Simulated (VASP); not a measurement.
# Pb3Cl2 (P-62m) in VASP: a series of runs

Runs on Pb3Cl2. Level: PBE. Tasks: single point, relaxation of cell and atoms.

Everything below comes from runs of VASP 6.6.1. Logs are shortened: lines on timing, memory, paths and dates and some standing lists are left out, and cuts for length are marked.

## 1. The cell of the first run

The structure is hexagonal, space group P-62m (No. 189). The conventional cell has a = 6.092 Å, b = 6.092 Å, c = 8.321 Å, α = 90.00°, β = 90.00°, γ = 120.00°. Pb (site symmetry m2m) has 2 Cl at 2.98 Å and 6 Pb at 3.49 to 3.53 Å within 3.9 Å. Within 4.0 Å of Cl (site symmetry 3m) lie 3 Pb at 2.98 Å and 1 Cl at 3.92 Å.

The cell was generated, and may not be a known phase.

## 2. Single point, PBE

INCAR reads:

```
SYSTEM = Pb3Cl2
ALGO = Normal ; EDIFF = 1E-6
ENCUT = 520 ; GGA = PE
ISIF = 2 ; ISMEAR = 0
LASPH = .True. ; LCHARG = .False.
LREAL = .False. ; LWAVE = .False.
NBANDS = 36 ; NELM = 60
PREC = Accurate ; SIGMA = 0.1
```

KPOINTS reads:

```
k-points
0
Gamma
  3 3 4
  0 0 0
```

POSCAR reads:

```
Pb3Cl2
1.0
    6.0920834066      0.0000000000      0.0000000000
   -3.0460417033      5.2758989921      0.0000000000
    0.0000000000      0.0000000000      8.3213318444
Pb Cl
3 2
Direct
    0.6695347281      0.6695347281      0.5000000000
    0.3304652719      0.0000000000      0.5000000000
    0.0000000000      0.3304652719      0.5000000000
    0.0000000000      0.0000000000      0.2352911293
    0.0000000000      0.0000000000      0.7647088707
```

Potentials or basis: VASP PAW PBE potentials, release 64 (Pb_d, Cl).

Run with:

```bash
$ cat potpaw_PBE.64/Pb_d/POTCAR potpaw_PBE.64/Cl/POTCAR > POTCAR
$ mpirun -np 1 vasp_std > vasp.out
```

OUTCAR:

```text
SYSTEM = Pb3Cl2
   EDIFF = 1E-6
   ENCUT = 520
   GGA = PE
   ISIF = 2
   ISMEAR = 0
   LASPH = .True.
   LREAL = .False.
   NELM = 60
   PREC = Accurate

 ion  position               nearest neighbor table
   1  0.670  0.670  0.500-   4 2.98   5 2.98   2 3.49   3 3.49   2 3.53   3 3.53   3 3.53   2 3.53

   2  0.330  0.000  0.500-   4 2.98   5 2.98   3 3.49   1 3.49   1 3.53   3 3.53   3 3.53   1 3.53

   3  0.000  0.330  0.500-   4 2.98   5 2.98   2 3.49   1 3.49   2 3.53   1 3.53   1 3.53   2 3.53

   4  0.000  0.000  0.235-   2 2.98   1 2.98   3 2.98
   5  0.000  0.000  0.765-   2 2.98   1 2.98   3 2.98

  LATTYP: Found a hexagonal cell.
 ALAT       =     6.0920834066
 C/A-ratio  =     1.3659254624

  Lattice vectors:

 A1 = (   6.0920834066,   0.0000000000,   0.0000000000)
 A2 = (  -3.0460417033,   5.2758989921,   0.0000000000)
 A3 = (   0.0000000000,   0.0000000000,   8.3213318444)

Analysis of symmetry for initial positions (statically):
=====================================================================
 Subroutine PRICEL returns:
 Original cell was already a primitive cell.

 Routine SETGRP: Setting up the symmetry group for a
 hexagonal supercell.

 Subroutine GETGRP returns: Found 12 space group operations
 (whereof 12 operations were pure point group operations)
 out of a pool of 24 trial point group operations.

The static configuration has the point symmetry D_3h.

Analysis of symmetry for dynamics (positions and initial velocities):
=====================================================================
 Subroutine PRICEL returns:
 Original cell was already a primitive cell.

 Routine SETGRP: Setting up the symmetry group for a
 hexagonal supercell.

 Subroutine GETGRP returns: Found 12 space group operations
 (whereof 12 operations were pure point group operations)
 out of a pool of 24 trial point group operations.

The dynamic configuration has the point symmetry D_3h.

 Subroutine INISYM returns: Found 12 space group operations
 (whereof 12 operations are pure point group operations),
 and found     1 'primitive' translations

----------------------------------------------------------------------------------------

                                     Primitive cell

  volume of cell :     267.4577

  direct lattice vectors                    reciprocal lattice vectors
     6.092083407  0.000000000  0.000000000     0.164147457  0.094770579  0.000000000
    -3.046041703  5.275898992  0.000000000     0.000000000  0.189541157  0.000000000
     0.000000000  0.000000000  8.321331844     0.000000000  0.000000000  0.120173071

  length of vectors
     6.092083407  6.092083407  8.321331844     0.189541157  0.189541157  0.120173071

  position of ions in fractional coordinates (direct lattice)
     0.669534728  0.669534728  0.500000000
     0.330465272  0.000000000  0.500000000
     0.000000000  0.330465272  0.500000000
     0.000000000  0.000000000  0.235291129
     0.000000000  0.000000000  0.764708871

  ion indices of the primitive-cell ions
   primitive index   ion index
                 1           1
                 2           2
                 3           3
                 4           4
                 5           5

----------------------------------------------------------------------------------------

 KPOINTS: k-points

Automatic generation of k-mesh.
 Grid dimensions read from file:
 generate k-points for:    3    3    4

 Generating k-lattice:

  Cartesian coordinates                     Fractional coordinates (reciprocal lattice)
     0.054715819  0.031590193  0.000000000     0.333333333 -0.000000000  0.000000000
     0.000000000  0.063180386  0.000000000     0.000000000  0.333333333  0.000000000
     0.000000000  0.000000000  0.030043268     0.000000000  0.000000000  0.250000000

  Length of vectors
     0.063180386  0.063180386  0.030043268

  Shift w.r.t. Gamma in fractional coordinates (k-lattice)
     0.000000000  0.000000000  0.000000000

 Subroutine IBZKPT returns following result:
 ===========================================

 Found      9 irreducible k-points:

 Following reciprocal coordinates:
            Coordinates               Weight
  0.000000  0.000000  0.000000      1.000000
  0.333333 -0.000000  0.000000      6.000000
  0.333333  0.333333  0.000000      2.000000
  0.000000  0.000000  0.250000      2.000000
  0.333333 -0.000000  0.250000     12.000000
  0.333333  0.333333  0.250000      4.000000
  0.000000  0.000000  0.500000      1.000000
  0.333333 -0.000000  0.500000      6.000000
  0.333333  0.333333  0.500000      2.000000
   k-points           NKPTS =      9   k-points in BZ     NKDIM =      9   number of bands    NBANDS=     36
   number of dos      NEDOS =    301   number of ions     NIONS =      5
   total plane-waves  NPLWV = 147456
   dimension x,y,z NGX =    48 NGY =   48 NGZ =   64
   dimension x,y,z NGXF=    96 NGYF=   96 NGZF=  128
   ions per type =               3   2
   NGX,Y,Z   is equivalent  to a cutoff of  13.10, 13.10, 12.79 a.u.
   NGXF,Y,Z  is equivalent  to a cutoff of  26.20, 26.20, 25.57 a.u.
 SYSTEM =  Pb3Cl2
   PREC   = accura    normal or accurate (medium, high low for compatibility)
   ISTART =      0    job   : 0-new  1-cont  2-samecut
   ICHARG =      2    charge: 1-file 2-atom 10-const
   ISPIN  =      1    spin polarized calculation?
   LNONCOLLINEAR =      F non collinear calculations
   LSORBIT =      F    spin-orbit coupling
   LASPH  =      T    aspherical Exc in radial PAW
   ENCUT  =  520.0 eV  38.22 Ry    6.18 a.u.  11.33 11.33 15.47*2*pi/ulx,y,z
   NELM   =     60;   NELMIN=  2; NELMDL= -5     # of ELM steps
   EDIFF  = 0.1E-05   stopping-criterion for ELM
   LREAL  =      F    real-space projection
   EDIFFG = 0.1E-04   stopping-criterion for IOM
   NSW    =      0    number of steps for IOM
   IBRION =     -1    ionic relax: 0-MD 1-quasi-New 2-CG
   NFREE  =      0    steps in history (QN), initial steepest desc. (CG)
   ISIF   =      2    stress and relaxation
   ISYM   =      2    0-nonsym 1-usesym 2-fastsym
   POTIM  = 0.5000    time-step for ionic-motion
   TEBEG  =    0.0;   TEEND  =   0.0 temperature during run
   PSTRESS=    0.0 pullay stress
   NELECT =      56.0000    total number of electrons
   NUPDOWN=      -1.0000    fix difference up-down
   EMIN   =  10.00;   EMAX   =-10.00  energy-range for DOS
   EFERMI =   0.00;   METHOD = LEGACY
   ISMEAR =     0;   SIGMA  =   0.10  broadening in eV -4-tet -1-fermi 0-gaus
   EFERMI_NEDOS =   21; number of points for ismear=-14 and -15
   IALGO  =     38    algorithm
   IMIX   =      4    mixing-type and parameters
     AMIX     =   0.40;   BMIX     =  1.00
     AMIX_MAG =   1.60;   BMIX_MAG =  1.00
  volume/ion in A,a.u.               =      53.49       360.98
  Fermi-wavevector in a.u.,A,eV,Ry     =   0.972118  1.837037 12.857696  0.945014
  Thomas-Fermi vector in A             =   2.102391
   LORBIT       =      0    0 simple, 1 ext, 2 COOP (PROOUT), +10 PAW based schemes
   GGA     = PE    functional components
   LHFCALC =     F    Hartree Fock is set to
   AEXX    =    0.0000 exact exchange contribution
   IVDW    =     0    specifies the selected vdW correction
   LEPSILON=     F    determine dielectric tensor
   LRPA    =     F    only Hartree local field effects (RPA)
 non-spin polarized calculation
 Gauss-broadening in eV      SIGMA  =   0.10
  energy-cutoff  :      520.00
  volume of cell :      267.46
 maximum number of plane-waves:      7254
 NGX is ok and might be reduce to    48

 number of electron      55.9999990 magnetization

 Free energy of the ion-electron system (eV)
  ---------------------------------------------------
  ext. energy  EPLUGINS =         0.00000000
  ---------------------------------------------------
  free energy    TOTEN  =       -15.70602990 eV

  energy without entropy =      -15.67445551  energy(sigma->0) =      -15.69024271

 E-fermi :   0.8218     XC(G=0):  -6.1929

 val. band max:        0.7827708379   @ k =   0.0000   0.0000   0.0000
 cond. band min:       0.8371130430   @ k =   0.3333  -0.0000   0.5000
 fundamental gap:      0.0543422051
 Fermi energy:         0.8217996732

 k-point     1 :       0.0000    0.0000    0.0000
  band No.  band energies     occupation
      1     -16.3858      2.00000
      2     -16.3754      2.00000
      3     -16.2679      2.00000
      4     -16.2679      2.00000
      5     -16.2420      2.00000
      6     -16.2420      2.00000
[... 28 lines left out ...]
     35       7.3344      0.00000
     36       7.3484      0.00000

 k-point     2 :       0.3333   -0.0000    0.0000
  band No.  band energies     occupation
      1     -16.3863      2.00000
      2     -16.3501      2.00000
      3     -16.3093      2.00000
      4     -16.2729      2.00000
      5     -16.2703      2.00000
      6     -16.2452      2.00000
[... 28 lines left out ...]
     35       5.1900      0.00000
     36       5.7376      0.00000

 k-point     3 :       0.3333    0.3333    0.0000
  band No.  band energies     occupation
      1     -16.3855      2.00000
      2     -16.3562      2.00000
      3     -16.3142      2.00000
      4     -16.3142      2.00000
      5     -16.2602      2.00000
      6     -16.2602      2.00000
[... 28 lines left out ...]
     35       5.2486      0.00000
     36       6.2319      0.00000
[... 157 lines left out ...]
 k-point     8 :       0.3333   -0.0000    0.5000
  band No.  band energies     occupation
      1     -16.3870      2.00000
      2     -16.3501      2.00000
      3     -16.3092      2.00000
      4     -16.2729      2.00000
      5     -16.2703      2.00000
      6     -16.2452      2.00000
[... 28 lines left out ...]
     35       5.7504      0.00000
     36       5.9232      0.00000

 k-point     9 :       0.3333    0.3333    0.5000
  band No.  band energies     occupation
      1     -16.3863      2.00000
      2     -16.3562      2.00000
      3     -16.3142      2.00000
      4     -16.3142      2.00000
      5     -16.2602      2.00000
      6     -16.2602      2.00000
[... 28 lines left out ...]
     35       5.2493      0.00000
     36       6.1912      0.00000

------------------------ aborting loop because EDIFF is reached ----------------------------------------

  FORCE on cell =-STRESS in cart. coord.  units (eV):
  Direction    XX          YY          ZZ          XY          YZ          ZX
  --------------------------------------------------------------------------------------
  -------------------------------------------------------------------------------------
  Total       -0.0693362     -0.0693362     -0.0428578      0.0000000     -0.0000000      0.0000000
  in kB       -0.4153512     -0.4153512     -0.2567349      0.0000000     -0.0000000      0.0000000
  external PRESSURE =      -0.3624791 kB  Pullay stress =       0.0000000 kB

 VOLUME and BASIS-vectors are now :
 -----------------------------------------------------------------------------
  energy-cutoff  :      520.00
  volume of cell :      267.46
      direct lattice vectors                 reciprocal lattice vectors
     6.092083407  0.000000000  0.000000000     0.164147457  0.094770579  0.000000000
    -3.046041703  5.275898992  0.000000000     0.000000000  0.189541157  0.000000000
     0.000000000  0.000000000  8.321331844     0.000000000  0.000000000  0.120173071

 POSITION                                       TOTAL-FORCE (eV/Angst)
 -----------------------------------------------------------------------------------
      2.03943      3.53240      4.16067         0.000170      0.000295     -0.000000
      2.01322      0.00000      4.16067        -0.000340      0.000000      0.000000
     -1.00661      1.74350      4.16067         0.000170     -0.000295      0.000000
      0.00000      0.00000      1.95794         0.000000      0.000000      0.004215
      0.00000      0.00000      6.36340         0.000000      0.000000     -0.004215
 -----------------------------------------------------------------------------------
    total drift:                                0.000000      0.000000     -0.000000

  FREE ENERGIE OF THE ION-ELECTRON SYSTEM (eV)
  ---------------------------------------------------
  free  energy   TOTEN  =       -15.7060298981 eV

  energy  without entropy=      -15.6744555128  energy(sigma->0) =      -15.69024271
```

It took 2.7 min on 1 thread of Oxide Virtual Turin-like, shared host; peak memory 0.36 GiB.

Results:

* Free energy: -15.7060 eV
* Pressure: 0.0 GPa
* Largest force: 0.004 eV/Å
* Band gap on the k mesh: zero (bands 28 and 29 overlap by 0.46 eV)

Forces on the atoms (eV/Å):
```
Pb   0.000  0.000  0.000
Pb   0.000  0.000  0.000
Pb   0.000  0.000  0.000
Cl   0.000  0.000  0.004
Cl   0.000  0.000 -0.004
```

Caveat: the k points lie up to 0.40 Å⁻¹ apart; spin-orbit coupling is left out, which moves the levels of the heavy elements; this functional lacks dispersion, which binds layers or chains, so the pressure and a relaxed spacing across them are unreliable.

## 3. Relaxation of cell and atoms, PBE

This run uses another cell than the first one, of 37.11 Å³/atom.

INCAR reads:

```
PREC = Accurate ; ENCUT = 600
EDIFF = 1E-7 ; ISMEAR = 0
SIGMA = 0.1 ; LREAL = False
LASPH = True ; NELM = 100
ALGO = Normal ; ISIF = 3
LWAVE = False ; LCHARG = False
GGA = PE ; IBRION = 2
NSW = 90 ; EDIFFG = -0.04
```

KPOINTS reads:

```
regular mesh
0
Gamma
  3 3 4
```

POSCAR reads:

```
Pb3Cl2
1.0
    6.6814940771      0.0000000000      0.0000000000
   -3.3407470386      5.7863436060      0.0000000000
    0.0000000000      0.0000000000      4.7990564413
Pb Cl
3 2
Direct
    0.7671229442      0.7671229442      0.5000000000
    0.2328770558      0.0000000000      0.5000000000
    0.0000000000      0.2328770558      0.5000000000
    0.0000000000      0.0000000000      0.3333333333
    0.0000000000      0.0000000000      0.6666666667
```

Potentials or basis: VASP PAW PBE potentials, release 64 (Pb_d, Cl).

Run with:

```bash
$ cat potpaw_PBE.64/Pb_d/POTCAR potpaw_PBE.64/Cl/POTCAR > POTCAR
$ mpirun -np 1 vasp_std > vasp.out
```

Run time: 51 min. Hardware: 1 thread of Oxide Virtual Turin-like, shared host; peak memory 0.35 GiB.

Results (log left out):

```yaml
Free_energy: -15.6056 eV
Relaxed_volume: 49.98 Å³/atom
Relaxed_cell: a = 6.094 Å, b = 6.094 Å, c = 7.771 Å, α = 90.00°, β = 90.00°, γ = 120.00°
Space_group_after_relaxing_to_0.1_Å: P-62m (No. 189)
Pressure_after_relaxing: 0.1 GPa
Largest_force_after_relaxing: 0.036 eV/Å
Band_gap_on_the_k_mesh: zero (bands 28 and 29 overlap by 0.53 eV)
```

Forces on the atoms (eV/Å):
```
Pb  -0.004 -0.006  0.000
Pb   0.007  0.000  0.000
Pb  -0.004  0.006  0.000
Cl   0.000  0.000  0.036
Cl   0.000  0.000 -0.036
```

Final structure:
```xyz
5
Lattice="6.0939 0.0000 0.0000 -3.0469 5.2775 0.0000 0.0000 0.0000 7.7708" Properties=species:S:1:pos:R:3 pbc="T T T"
Pb    1.0130    1.7546    3.8854
Pb    1.0209    5.2775    3.8854
Pb    4.0600    3.5228    3.8854
Cl    0.0000    0.0000    6.0546
Cl    0.0000    0.0000    1.7162
```

Levels at points of the mesh, in eV from the Fermi level:
```
           k point  band 26  band 27  band 28  band 29  band 30  band 31
(0.00, 0.00, 0.00)    -3.40    -0.99    -0.47    -0.47    -0.06     0.84
(0.00, 0.00, 0.50)    -3.28    -0.98    -0.41    -0.41    -0.36     1.32
```

Caveat: the k points lie up to 0.40 Å⁻¹ apart in the final cell, too coarse for converged energies and pressures of a metal; the volume moved by over 15 % at a fixed basis, so the end points are rough; spin-orbit coupling is left out, which moves the levels of the heavy elements; this functional lacks dispersion, which binds layers or chains, so the pressure and a relaxed spacing across them are unreliable.

(Continued in part 2 of 2.)

The gap in the log of VASP goes by the Fermi energy; the results here count the filled bands.